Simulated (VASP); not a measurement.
# GaP (F-43m) in VASP: vibrations by perturbation theory with PBE

Aim: the vibrations by perturbation theory of GaP with PBE.

All numbers are computed with VASP 6.6.1; they aren't measurements. Logs are shortened: lines on timing, memory, paths and dates and some standing lists are left out, and cuts for length are marked.

## 1. The cell of the first run

It takes space group F-43m (No. 216, cubic). Conventional cell: a = 5.505 Å, b = 5.505 Å, c = 5.505 Å, α = 90.00°, β = 90.00°, γ = 90.00°. Within 3.1 Å of Ga (site symmetry -43m) lie 4 P at 2.38 Å. P (site symmetry -43m) has 4 Ga at 2.38 Å within 3.1 Å.

## 2. Vibrations by perturbation theory, PBE

INCAR

```
SYSTEM = GaP
ALGO = Normal ; EDIFF = 1E-8
ENCUT = 500 ; GGA = PE
GGA_COMPAT = .FALSE. ; IBRION = 8
ISIF = 2 ; ISMEAR = 0
LASPH = .TRUE. ; LCHARG = .FALSE.
LEPSILON = .TRUE. ; LREAL = .FALSE.
LWAVE = .FALSE. ; NELM = 120
NSW = 1 ; PREC = Accurate
SIGMA = 0.01
```

KPOINTS

```
k-points
0
G
  8 8 8
  0 0 0
```

POSCAR

```
GaP
1.0
    0.0000000000      2.7525584882      2.7525584882
    2.7525584882      0.0000000000      2.7525584882
    2.7525584882      2.7525584882      0.0000000000
Ga P
1 1
Direct
    0.0000000000      0.0000000000      0.0000000000
    0.7500000000      0.7500000000      0.7500000000
```

Potentials or basis: VASP PAW PBE potentials, release 64 (Ga_d, P).

Command:

```
cat potpaw_PBE.64/Ga_d/POTCAR potpaw_PBE.64/P/POTCAR > POTCAR
mpirun -np 1 vasp_std > vasp.out
```

OUTCAR:

```text
SYSTEM = GaP
   EDIFF = 1E-8
   ENCUT = 500
   GGA = PE
   IBRION = 8
   ISIF = 2
   ISMEAR = 0
   LASPH = .TRUE.
   LEPSILON = .TRUE.
   LREAL = .FALSE.
   NELM = 120
   NSW = 1
   PREC = Accurate

 ion  position               nearest neighbor table
   1  0.000  0.000  0.000-   2 2.38   2 2.38   2 2.38   2 2.38
   2  0.750  0.750  0.750-   1 2.38   1 2.38   1 2.38   1 2.38

  LATTYP: Found a face centered cubic cell.
 ALAT       =     5.5051169764

  Lattice vectors:

 A1 = (   0.0000000000,   2.7525584882,   2.7525584882)
 A2 = (   2.7525584882,   0.0000000000,   2.7525584882)
 A3 = (   2.7525584882,   2.7525584882,   0.0000000000)

Analysis of symmetry for initial positions (statically):
=====================================================================
 Subroutine PRICEL returns:
 Original cell was already a primitive cell.

 Routine SETGRP: Setting up the symmetry group for a
 face centered cubic supercell.

 Subroutine GETGRP returns: Found 24 space group operations
 (whereof 24 operations were pure point group operations)
 out of a pool of 48 trial point group operations.

The static configuration has the point symmetry T_d .

Analysis of symmetry for dynamics (positions and initial velocities):
=====================================================================
 Subroutine PRICEL returns:
 Original cell was already a primitive cell.

 Routine SETGRP: Setting up the symmetry group for a
 face centered cubic supercell.

 Subroutine GETGRP returns: Found 24 space group operations
 (whereof 24 operations were pure point group operations)
 out of a pool of 48 trial point group operations.

The dynamic configuration has the point symmetry T_d .

 Subroutine INISYM returns: Found 24 space group operations
 (whereof 24 operations are pure point group operations),
 and found     1 'primitive' translations

----------------------------------------------------------------------------------------

                                     Primitive cell

  volume of cell :      41.7099

  direct lattice vectors                    reciprocal lattice vectors
     0.000000000  2.752558488  2.752558488    -0.181649183  0.181649183  0.181649183
     2.752558488  0.000000000  2.752558488     0.181649183 -0.181649183  0.181649183
     2.752558488  2.752558488  0.000000000     0.181649183  0.181649183 -0.181649183

  length of vectors
     3.892705545  3.892705545  3.892705545     0.314625614  0.314625614  0.314625614

  position of ions in fractional coordinates (direct lattice)
     0.000000000  0.000000000  0.000000000
     0.750000000  0.750000000  0.750000000

  ion indices of the primitive-cell ions
   primitive index   ion index
                 1           1
                 2           2

----------------------------------------------------------------------------------------

 KPOINTS: k-points

Automatic generation of k-mesh.
 Grid dimensions read from file:
 generate k-points for:    8    8    8

 Generating k-lattice:

  Cartesian coordinates                     Fractional coordinates (reciprocal lattice)
[... 533 lines left out ...]
  ---------------------------------------------------
  ---------------------------------------------------
  free energy    TOTEN  =        -1.32012649 eV

  energy without entropy =       -1.32012649

------------------------ aborting loop because EDIFF is reached ----------------------------------------

--------------------------------------- Ionic step        2  -------------------------------------------

------------------------ aborting loop because EDIFF is reached ----------------------------------------

--------------------------------------- Ionic step        3  -------------------------------------------

------------------------ aborting loop because EDIFF is reached ----------------------------------------

 PIEZOELECTRIC TENSOR FIELD DIRECTION 3  (e Angst)
 -----------------------------------------------------------------------------
    -0.00045  2.16762  0.00000           (  0.00000  0.03342  0.00000)
     2.16762 -0.00045  0.00000           (  0.03342  0.00000  0.00000)
     0.00000  0.00000 -0.00093           (  0.00000  0.00000 -0.00000)

 PIEZOELECTRIC TENSOR FIELD DIRECTION 3  (C/m^2)
 -----------------------------------------------------------------------------
    -0.00017  0.83264  0.00000
     0.83264 -0.00017  0.00000
     0.00000  0.00000 -0.00036

--------------------------------------- Ionic step        4  -------------------------------------------

------------------------ aborting loop because EDIFF is reached ----------------------------------------

[... ionic steps 5 to 6 ...]

--------------------------------------- Ionic step        7  -------------------------------------------

 Free energy of the ion-electron system (eV)
  ---------------------------------------------------
  ---------------------------------------------------
  free energy    TOTEN  =        -0.04780956 eV

  energy without entropy =       -0.04780956

------------------------ aborting loop because EDIFF is reached ----------------------------------------

 INTERNAL STRAIN TENSOR  FOR ION    2  DIRECTION 1   (eV/Angst):
 -----------------------------------------------------------------------------
    -0.00940  0.00000  0.00000
     0.00000  0.00682  6.29793
     0.00000  6.29793  0.00682

 MACROSCOPIC STATIC DIELECTRIC TENSOR (including local field effects in DFT)
 ------------------------------------------------------
          11.601835     0.000000     0.000000
           0.000000    11.601835     0.000000
          -0.000000    -0.000000    11.601835
 ------------------------------------------------------

 PIEZOELECTRIC TENSOR (including local field effects)  for field in x, y, z        (e  Angst)
          XX          YY          ZZ          XY          YZ          ZX
  --------------------------------------------------------------------------------
  x     0.00000     0.00000    -0.00000     0.00000     2.17514     0.00000
  y    -0.00000     0.00000    -0.00000     0.00000     0.00000     2.17514
  z     0.00000    -0.00000     0.00000     2.17514     0.00000     0.00000

 PIEZOELECTRIC TENSOR (including local field effects)  for field in x, y, z        (C/m^2)
          XX          YY          ZZ          XY          YZ          ZX
  --------------------------------------------------------------------------------
  x     0.00000     0.00000    -0.00000     0.00000     0.83552     0.00000
  y    -0.00000     0.00000    -0.00000     0.00000     0.00000     0.83552
  z     0.00000    -0.00000     0.00000     0.83552     0.00000     0.00000

 BORN EFFECTIVE CHARGES (including local field effects) (in |e|, cummulative output)
 ---------------------------------------------------------------------------------
 ion    1
    1     2.27672    -0.00000     0.00000
    2     0.00000     2.27672    -0.00000
    3    -0.00000    -0.00000     2.27672
 ion    2
    1    -2.27672     0.00000    -0.00000
    2     0.00000    -2.27672     0.00000
    3     0.00000     0.00000    -2.27672

 INTERNAL STRAIN TENSOR FOR ION    2 for displacements in x,y,z  (eV/Angst):
          X           Y           Z          XY          YZ          ZX
  --------------------------------------------------------------------------------
  x     0.00000     0.00000     0.00000     0.00000     6.29793     0.00000
  y     0.00000    -0.00000     0.00000     0.00000     0.00000     6.29793
  z     0.00000     0.00000     0.00000     6.29793     0.00000     0.00000

 SECOND DERIVATIVES (NOT SYMMETRIZED)
 ------------------------------------
               1X          1Y          1Z          2X          2Y          2Z
  1X    -9.329512    0.000000    0.000000    9.329512    0.000000    0.000000
  1Y     0.000000   -9.329512    0.000000    0.000000    9.329512    0.000000
  1Z     0.000000    0.000000   -9.329512    0.000000    0.000000    9.329512
  2X     9.325875    0.000000    0.000000   -9.325875    0.000000    0.000000
  2Y     0.000000    9.325875    0.000000    0.000000   -9.325875    0.000000
  2Z     0.000000    0.000000    9.325875    0.000000    0.000000   -9.325875

 Eigenvectors and eigenvalues of the dynamical matrix
 ----------------------------------------------------

   1 f  =   10.309632 THz    64.777326 2PiTHz  343.892296 cm-1    42.637191 meV
             X         Y         Z           dx          dy          dz
      0.000000  0.000000  0.000000     0.000000    0.554688    0.000000
      4.128838  4.128838  4.128838     0.000000   -0.832058    0.000000
[... 21 lines left out ...]
   6 f/i=    0.000928 THz     0.005829 2PiTHz    0.030944 cm-1     0.003837 meV
             X         Y         Z           dx          dy          dz
      0.000000  0.000000  0.000000     0.000000    0.000000    0.832058
      4.128838  4.128838  4.128838     0.000000    0.000000    0.554688

--------------------------------------------------------------------------------------------------------

 MACROSCOPIC STATIC DIELECTRIC TENSOR IONIC CONTRIBUTION
 ------------------------------------------------------
           2.410859    -0.000000    -0.000000
          -0.000000     2.410859    -0.000000
          -0.000000    -0.000000     2.410859
 ------------------------------------------------------

 ELASTIC MODULI CONTR FROM IONIC RELAXATION (kBar)
 Direction    XX          YY          ZZ          XY          YZ          ZX
 --------------------------------------------------------------------------------
 XX          -0.0000      0.0000      0.0000      0.0000     -0.0000     -0.0000
 YY           0.0000     -0.0000      0.0000      0.0000      0.0000     -0.0000
 ZZ           0.0000      0.0000     -0.0000     -0.0000      0.0000     -0.0000
 XY           0.0000      0.0000     -0.0000   -161.8089      0.0000      0.0000
 YZ          -0.0000      0.0000      0.0000      0.0000   -161.8089      0.0000
 ZX          -0.0000     -0.0000     -0.0000      0.0000      0.0000   -161.8089
 --------------------------------------------------------------------------------

 PIEZOELECTRIC TENSOR IONIC CONTR  for field in x, y, z        (C/m^2)
          XX          YY          ZZ          XY          YZ          ZX
  --------------------------------------------------------------------------------
  x    -0.00000     0.00000     0.00000    -0.00000    -0.58771     0.00000
  y    -0.00000    -0.00000    -0.00000     0.00000     0.00000    -0.58771
  z     0.00000     0.00000    -0.00000    -0.58771     0.00000     0.00000
```

Wall time 5.6 min (1 thread of Intel Xeon 8259CL, shared host); peak memory 0.27 GiB.

What came out:

```yaml
Electronic_dielectric_tensor_diagonal: 11.60
Born_charges_mean_of_the_diagonal: Ga +2.28; P -2.28 e
Highest_phonon_frequency_at_Γ_LO-TO_splitting_left_out: 344 cm⁻¹
```

Phonon frequencies in cm⁻¹ (negative: imaginary):
```csv
q point,frequencies
"(0.000, 0.000, 0.000)",0 0 0 344 344 344
```

Electronic dielectric tensor:
```
11.60  0.00  0.00
 0.00 11.60  0.00
 0.00  0.00 11.60
```

Born effective charge tensors (e):
atom 1, Ga
```
2.28 0.00 0.00
0.00 2.28 0.00
0.00 0.00 2.28
```
atom 2, P
```
-2.28  0.00  0.00
 0.00 -2.28  0.00
 0.00  0.00 -2.28
```
